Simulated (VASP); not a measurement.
# HfZrTe2Se2 in VASP: a series of runs

Runs on HfZrTe2Se2. Level: PBE+D3(BJ). Tasks: single point.

Everything below comes from runs of VASP 6.6.1. Logs are shortened: lines on timing, memory, paths and dates and some standing lists are left out, and cuts for length are marked.

### 1 The cell of the first run

The cell holds a slab with vacuum, 6 atoms: a = 3.810 Å, b = 3.810 Å, c = 24.397 Å, α = 90.00°, β = 90.00°, γ = 120.00°.

### 2 Single point, PBE+D3(BJ) (layers slid over each other, then relaxed in part)

Contents of INCAR:

```
PREC     = Accurate       # precision mode
ENCUT    = 400            # plane-wave cutoff, eV
EDIFF    = 1E-6           # SCF threshold, eV
ISMEAR   = 0              # smearing method
SIGMA    = 0.05           # smearing width, eV
LREAL    = F              # projectors in reciprocal space
LASPH    = T              # aspherical terms in the spheres
NELM     = 120            # most SCF steps
ALGO     = Normal         # electronic algorithm
ISIF     = 2              # what is computed and relaxed
LWAVE    = F              # write WAVECAR
LCHARG   = F              # write CHGCAR
LDIPOL   = T            
IDIPOL   = 3            
DIPOL    = 0.5 0.5 0.391
GGA      = PE             # functional
IVDW     = 12             # dispersion correction
NBANDS   = 32             # bands
GGA_COMPAT= F            
NELMDL   = -8
```

Contents of KPOINTS:

```
regular mesh
0
Gamma
  9 9 1
```

Contents of POSCAR:

```
HfZrTe2Se2
1.0
    3.8100757173      0.0000000000      0.0000000000
   -1.9050378586      3.2996223615      0.0000000000
    0.0000000000      0.0000000000     24.3967315845
Zr Se Hf Te
1 2 1 2
Direct
    0.0000000000      0.0000000000      0.2487200180
    0.3333333333      0.6666666667      0.3128562431
    0.6666666667      0.3333333333      0.1844509370
    0.0000000000      0.1666666667      0.5341324558
    0.3333333333      0.8333333333      0.6110327430
    0.3333333333      0.8333333333      0.4577924876
```

Potentials or basis: VASP PAW PBE potentials, release 64 (Zr_sv, Se, Hf_pv, Te).

Launch:

```console
cat potpaw_PBE.64/Zr_sv/POTCAR potpaw_PBE.64/Se/POTCAR potpaw_PBE.64/Hf_pv/POTCAR potpaw_PBE.64/Te/POTCAR > POTCAR
mpirun -np 1 vasp_std > vasp.out
```

OUTCAR:

```text
PREC = Accurate
   ENCUT = 400
   EDIFF = 1E-6
   ISMEAR = 0
   LREAL = F
   LASPH = T
   NELM = 120
   ISIF = 2
   GGA = PE
   IVDW = 12
   NELMDL = -8
 IVDW          = 12

 ion  position               nearest neighbor table
   1  0.000  0.000  0.249-   2 2.70   2 2.70   2 2.70   3 2.70   3 2.70   3 2.70
   2  0.333  0.667  0.313-   1 2.70   1 2.70   1 2.70
   3  0.667  0.333  0.184-   1 2.70   1 2.70   1 2.70
   4  0.000  0.167  0.534-   6 2.88   6 2.88   6 2.88   5 2.89   5 2.89   5 2.89
   5  0.333  0.833  0.611-   4 2.89   4 2.89   4 2.89
   6  0.333  0.833  0.458-   4 2.88   4 2.88   4 2.88

  LATTYP: Found a hexagonal cell.
 ALAT       =     3.8100757173
 C/A-ratio  =     6.4032143702

  Lattice vectors:

 A1 = (   3.8100757173,   0.0000000000,   0.0000000000)
 A2 = (  -1.9050378586,   3.2996223615,   0.0000000000)
 A3 = (   0.0000000000,   0.0000000000,  24.3967315845)

Analysis of symmetry for initial positions (statically):
=====================================================================
 Subroutine PRICEL returns:
 Original cell was already a primitive cell.

 Routine SETGRP: Setting up the symmetry group for a
 hexagonal supercell.

 Subroutine GETGRP returns: Found  1 space group operations
 (whereof  1 operations were pure point group operations)
 out of a pool of 24 trial point group operations.

The static configuration has the point symmetry C_1 .

Analysis of symmetry for dynamics (positions and initial velocities):
=====================================================================
 Subroutine PRICEL returns:
 Original cell was already a primitive cell.

 Routine SETGRP: Setting up the symmetry group for a
 hexagonal supercell.

 Subroutine GETGRP returns: Found  1 space group operations
 (whereof  1 operations were pure point group operations)
 out of a pool of 24 trial point group operations.

The dynamic configuration has the point symmetry C_1 .

 Subroutine INISYM returns: Found  1 space group operations
 (whereof  1 operations are pure point group operations),
 and found     1 'primitive' translations

----------------------------------------------------------------------------------------

                                     Primitive cell

  volume of cell :     306.7111

  direct lattice vectors                    reciprocal lattice vectors
     3.810075717  0.000000000  0.000000000     0.262461976  0.151532492  0.000000000
    -1.905037859  3.299622361  0.000000000     0.000000000  0.303064985  0.000000000
     0.000000000  0.000000000 24.396731584     0.000000000  0.000000000  0.040989097

[... 104 lines left out ...]
   EMIN   =  10.00;   EMAX   =-10.00  energy-range for DOS
   EFERMI =   0.00;   METHOD = LEGACY
   ISMEAR =     0;   SIGMA  =   0.05  broadening in eV -4-tet -1-fermi 0-gaus
   EFERMI_NEDOS =   21; number of points for ismear=-14 and -15
   IALGO  =     38    algorithm
   IMIX   =      4    mixing-type and parameters
     AMIX     =   0.40;   BMIX     =  1.00
     AMIX_MAG =   1.60;   BMIX_MAG =  1.00
  volume/ion in A,a.u.               =      51.12       344.96
  Fermi-wavevector in a.u.,A,eV,Ry     =   0.869796  1.643677 10.293430  0.756546
  Thomas-Fermi vector in A             =   1.988670
   LORBIT       =      0    0 simple, 1 ext, 2 COOP (PROOUT), +10 PAW based schemes
   GGA     = PE    functional components
   LHFCALC =     F    Hartree Fock is set to
   AEXX    =    0.0000 exact exchange contribution
   IVDW    =    12    specifies the selected vdW correction
   LEPSILON=     F    determine dielectric tensor
   LRPA    =     F    only Hartree local field effects (RPA)
 non-spin polarized calculation
 Gauss-broadening in eV      SIGMA  =   0.05
  energy-cutoff  :      400.00
  volume of cell :      306.71
 maximum number of plane-waves:      5600
 NGX is ok and might be reduce to    28
   NGX = 13   NGY = 13   NGZ = 79

 dipolmoment           0.000000      0.000000      0.001474 electrons x Angstroem

 number of electron      46.0000000 magnetization

 dipolmoment           0.000000      0.000000     -0.012291 electrons x Angstroem

 Free energy of the ion-electron system (eV)
  ---------------------------------------------------
  ext. energy  EPLUGINS =         0.00000000
  ---------------------------------------------------
  free energy    TOTEN  =       -37.79133596 eV

  energy without entropy =      -37.79001496  energy(sigma->0) =      -37.79067546

 E-fermi :   0.2237     XC(G=0):  -5.6373

 val. band max:        0.1996027184   @ k =   0.0000   0.0000   0.0000
 cond. band min:       0.2704883063   @ k =  -0.4444   0.4444   0.0000
 fundamental gap:      0.0708855879
 Fermi energy:         0.2236812234

 k-point     1 :       0.0000    0.0000    0.0000
  band No.  band energies     occupation
      1     -49.4843      2.00000
      2     -30.7904      2.00000
      3     -30.7873      2.00000
      4     -30.7206      2.00000
      5     -27.5237      2.00000
      6     -27.4181      2.00000
[... 829 lines left out ...]
     31       4.1987      0.00000
     32       4.7184      0.00000

 [... further k-points ...]

------------------------ aborting loop because EDIFF is reached ----------------------------------------

 vacuum level on the upper side and lower side of the slab       (xc-potential included)        -0.243        -0.081

 Edisp (eV)   -2.01993

 E8    (eV) :    -0.9681

  FORCE on cell =-STRESS in cart. coord.  units (eV):
  Direction    XX          YY          ZZ          XY          YZ          ZX
  --------------------------------------------------------------------------------------
  -------------------------------------------------------------------------------------
  Total      -0.26195    -0.26019    -0.11751    -0.01008     0.14173    -0.07110
  in kB      -1.36834    -1.35915    -0.61384    -0.05263     0.74034    -0.37141
  external pressure =       -1.11 kB  Pullay stress =        0.00 kB

 VOLUME and BASIS-vectors are now :
 -----------------------------------------------------------------------------
  energy-cutoff  :      400.00
  volume of cell :      306.71
      direct lattice vectors                 reciprocal lattice vectors
     3.810075717  0.000000000  0.000000000     0.262461976  0.151532492  0.000000000
    -1.905037859  3.299622361  0.000000000     0.000000000  0.303064985  0.000000000
     0.000000000  0.000000000 24.396731584     0.000000000  0.000000000  0.040989097

 POSITION                                       TOTAL-FORCE (eV/Angst)
 -----------------------------------------------------------------------------------
      0.00000      0.00000      6.06796         0.002485     -0.002683     -0.001071
     -0.00000      2.19975      7.63267         0.010995     -0.021915      0.019482
      1.90504      1.09987      4.50000         0.004097     -0.009095     -0.017145
     -0.31751      0.54994     13.03109        -0.003926      0.007512     -0.001820
     -0.31751      2.74969     14.90720         0.004026     -0.006633     -0.020509
     -0.31751      2.74969     11.16864        -0.017678      0.032813      0.021063
 -----------------------------------------------------------------------------------
    total drift:                               -0.000000     -0.000216      0.000005

  FREE ENERGIE OF THE ION-ELECTRON SYSTEM (eV)
  ---------------------------------------------------
  free  energy   TOTEN  =       -39.8112661704 eV

  energy  without entropy=      -39.8099451702  energy(sigma->0) =      -39.81060567

 vacuum level on the upper side and lower side of the slab         5.312         5.489
```

Run time: 7 min. Hardware: 1 thread of Oxide Virtual Turin-like, shared host; peak memory 0.52 GiB.

What came out:

| Property | Result |
| --- | --- |
| Free energy | -39.8113 eV |
| Largest force | 0.043 eV/Å |
| Band gap on the k mesh | 0.07 eV (least direct gap 0.49 eV) |
| Dispersion energy per atom | -0.337 eV |

Forces in eV/Å, atoms in the order of the input:
```
Zr   0.002 -0.003 -0.001
Se   0.011 -0.022  0.019
Se   0.004 -0.009 -0.017
Hf  -0.004  0.008 -0.002
Te   0.004 -0.007 -0.021
Te  -0.018  0.033  0.021
```

Caveat: the cell differs from its parent crystal (layers slid over each other, then relaxed in part); semilocal functionals underestimate gaps, and a narrow one can read as zero; spin-orbit coupling is left out, which moves the levels of the heavy elements.

### 3 Single point, PBE+D3(BJ) (layers slid over each other, then relaxed in part)

Contents of INCAR:

```
ALGO = Normal ; DIPOL = 0.5 0.5 0.384
EDIFF = 1E-6 ; ENCUT = 400
GGA = PE ; GGA_COMPAT = F
IDIPOL = 3 ; ISIF = 2
ISMEAR = 0 ; IVDW = 12
LASPH = T ; LCHARG = T
LDIPOL = T ; LELF = T
LREAL = F ; LVACPOTAV = T
LVHAR = T ; LWAVE = F
NBANDS = 32 ; NELM = 120
NELMDL = -8 ; PREC = Accurate
SIGMA = 0.05
```

Contents of KPOINTS:

```
k-points
0
Gamma
  9 9 1
```

Contents of POSCAR:

```
HfZrTe2Se2
1.0
    3.8100757173      0.0000000000      0.0000000000
   -1.9050378586      3.2996223615      0.0000000000
    0.0000000000      0.0000000000     24.3967315845
Zr Se Hf Te
1 2 1 2
Direct
    0.0000000000      0.0000000000      0.2487022733
    0.3333333333      0.6666666667      0.3129720346
    0.6666666667      0.3333333333      0.1844509370
    0.1666666667      0.6666666667      0.5185473992
    0.5000000000      1.3333333333      0.5953290901
    0.5000000000      1.3333333333      0.4421419000
```

Potentials or basis: VASP PAW PBE potentials, release 64 (Zr_sv, Se, Hf_pv, Te).

Launch:

```console
cat potpaw_PBE.64/Zr_sv/POTCAR potpaw_PBE.64/Se/POTCAR potpaw_PBE.64/Hf_pv/POTCAR potpaw_PBE.64/Te/POTCAR > POTCAR
mpirun -np 1 vasp_std > vasp.out
```

OUTCAR:

```text
EDIFF = 1E-6
   ENCUT = 400
   GGA = PE
   ISIF = 2
   ISMEAR = 0
   IVDW = 12
   LASPH = T
   LREAL = F
   NELM = 120
   NELMDL = -8
   PREC = Accurate
 IVDW          = 12

 ion  position               nearest neighbor table
   1  0.000  0.000  0.249-   3 2.70   3 2.70   3 2.70   2 2.70   2 2.70   2 2.70
   2  0.333  0.667  0.313-   1 2.70   1 2.70   1 2.70
   3  0.667  0.333  0.184-   1 2.70   1 2.70   1 2.70
   4  0.167  0.667  0.519-   6 2.88   6 2.88   6 2.88   5 2.89   5 2.89   5 2.89
   5  0.500  0.333  0.595-   4 2.89   4 2.89   4 2.89
   6  0.500  0.333  0.442-   4 2.88   4 2.88   4 2.88

  LATTYP: Found a hexagonal cell.
 ALAT       =     3.8100757173
 C/A-ratio  =     6.4032143702

  Lattice vectors:

 A1 = (   3.8100757173,   0.0000000000,   0.0000000000)
 A2 = (  -1.9050378586,   3.2996223615,   0.0000000000)
 A3 = (   0.0000000000,   0.0000000000,  24.3967315845)

Analysis of symmetry for initial positions (statically):
=====================================================================
 Subroutine PRICEL returns:
 Original cell was already a primitive cell.

 Routine SETGRP: Setting up the symmetry group for a
 hexagonal supercell.

 Subroutine GETGRP returns: Found  1 space group operations
 (whereof  1 operations were pure point group operations)
 out of a pool of 24 trial point group operations.

The static configuration has the point symmetry C_1 .

Analysis of symmetry for dynamics (positions and initial velocities):
=====================================================================
 Subroutine PRICEL returns:
 Original cell was already a primitive cell.

 Routine SETGRP: Setting up the symmetry group for a
 hexagonal supercell.

 Subroutine GETGRP returns: Found  1 space group operations
 (whereof  1 operations were pure point group operations)
 out of a pool of 24 trial point group operations.

The dynamic configuration has the point symmetry C_1 .

 Subroutine INISYM returns: Found  1 space group operations
 (whereof  1 operations are pure point group operations),
[... 131 lines left out ...]
   AEXX    =    0.0000 exact exchange contribution
   IVDW    =    12    specifies the selected vdW correction
   LEPSILON=     F    determine dielectric tensor
   LRPA    =     F    only Hartree local field effects (RPA)
 non-spin polarized calculation
 Gauss-broadening in eV      SIGMA  =   0.05
  energy-cutoff  :      400.00
  volume of cell :      306.71
 maximum number of plane-waves:      5600
 NGX is ok and might be reduce to    28
   NGX = 13   NGY = 13   NGZ = 79

 dipolmoment           0.000000      0.000000      0.000634 electrons x Angstroem

 number of electron      46.0000000 magnetization

 dipolmoment           0.000000      0.000000     -0.009414 electrons x Angstroem

 Free energy of the ion-electron system (eV)
  ---------------------------------------------------
  ext. energy  EPLUGINS =         0.00000000
  ---------------------------------------------------
  free energy    TOTEN  =       -37.78875714 eV

  energy without entropy =      -37.78769281  energy(sigma->0) =      -37.78822497

 E-fermi :   0.2517     XC(G=0):  -5.5919

 val. band max:        0.2223205032   @ k =   0.0000   0.0000   0.0000
 cond. band min:       0.3012188439   @ k =   0.4444   0.0000   0.0000
 fundamental gap:      0.0788983407
 Fermi energy:         0.2516737305

 k-point     1 :       0.0000    0.0000    0.0000
  band No.  band energies     occupation
      1     -49.5114      2.00000
      2     -30.7682      2.00000
      3     -30.7643      2.00000
      4     -30.6963      2.00000
      5     -27.5509      2.00000
      6     -27.4467      2.00000
[... 829 lines left out ...]
     31       4.0745      0.00000
     32       4.7278      0.00000

 [... further k-points ...]

------------------------ aborting loop because EDIFF is reached ----------------------------------------

 Edisp (eV)   -2.09289

 E8    (eV) :    -1.0044

  FORCE on cell =-STRESS in cart. coord.  units (eV):
  Direction    XX          YY          ZZ          XY          YZ          ZX
  --------------------------------------------------------------------------------------
  -------------------------------------------------------------------------------------
  Total      -0.31106    -0.27992    -0.10556    -0.05684    -0.10351     0.22275
  in kB      -1.62492    -1.46224    -0.55142    -0.29691    -0.54071     1.16361
  external pressure =       -1.21 kB  Pullay stress =        0.00 kB

 VOLUME and BASIS-vectors are now :
 -----------------------------------------------------------------------------
  energy-cutoff  :      400.00
  volume of cell :      306.71
      direct lattice vectors                 reciprocal lattice vectors
     3.810075717  0.000000000  0.000000000     0.262461976  0.151532492  0.000000000
    -1.905037859  3.299622361  0.000000000     0.000000000  0.303064985  0.000000000
     0.000000000  0.000000000 24.396731584     0.000000000  0.000000000  0.040989097

 POSITION                                       TOTAL-FORCE (eV/Angst)
 -----------------------------------------------------------------------------------
      0.00000      0.00000      6.06752        -0.008297      0.002350     -0.000937
     -0.00000      2.19975      7.63549        -0.037854      0.019985      0.019096
      1.90504      1.09987      4.50000        -0.012562      0.006311     -0.017385
     -0.63501      2.19975     12.65086         0.002932     -0.007732     -0.000260
      1.27003      1.09987     14.52408        -0.005287      0.006554     -0.019516
      1.27003      1.09987     10.78682         0.061067     -0.027467      0.019002
 -----------------------------------------------------------------------------------
    total drift:                                0.000006     -0.000014      0.000341

  FREE ENERGIE OF THE ION-ELECTRON SYSTEM (eV)
  ---------------------------------------------------
  free  energy   TOTEN  =       -39.8816476350 eV

  energy  without entropy=      -39.8805833111  energy(sigma->0) =      -39.88111547

 vacuum level on the upper side and lower side of the slab         5.449         5.585
```

It took 8.9 min on 1 thread of Oxide Virtual Turin-like, shared host; peak memory 0.53 GiB.

What came out:

* Free energy: -39.8816 eV
* Largest force: 0.070 eV/Å
* Band gap on the k mesh: 0.08 eV (least direct gap 0.51 eV)
* Dispersion energy per atom: -0.349 eV

Forces in eV/Å, atoms in the order of the input:
```
Zr  -0.008  0.002 -0.001
Se  -0.038  0.020  0.019
Se  -0.013  0.006 -0.017
Hf   0.003 -0.008  0.000
Te  -0.005  0.007 -0.020
Te   0.061 -0.027  0.019
```

Levels at points of the mesh, in eV from the valence-band top:
| k point | band 21 | band 22 | band 23 | band 24 | band 25 | band 26 |
| --- | --- | --- | --- | --- | --- | --- |
| (0.00, 0.00, 0.00) | -0.35 | -0.01 | 0.00 | 0.83 | 0.83 | 1.19 |

Caveat: the cell differs from its parent crystal (layers slid over each other, then relaxed in part); semilocal functionals underestimate gaps, and a narrow one can read as zero; spin-orbit coupling is left out, which moves the levels of the heavy elements.
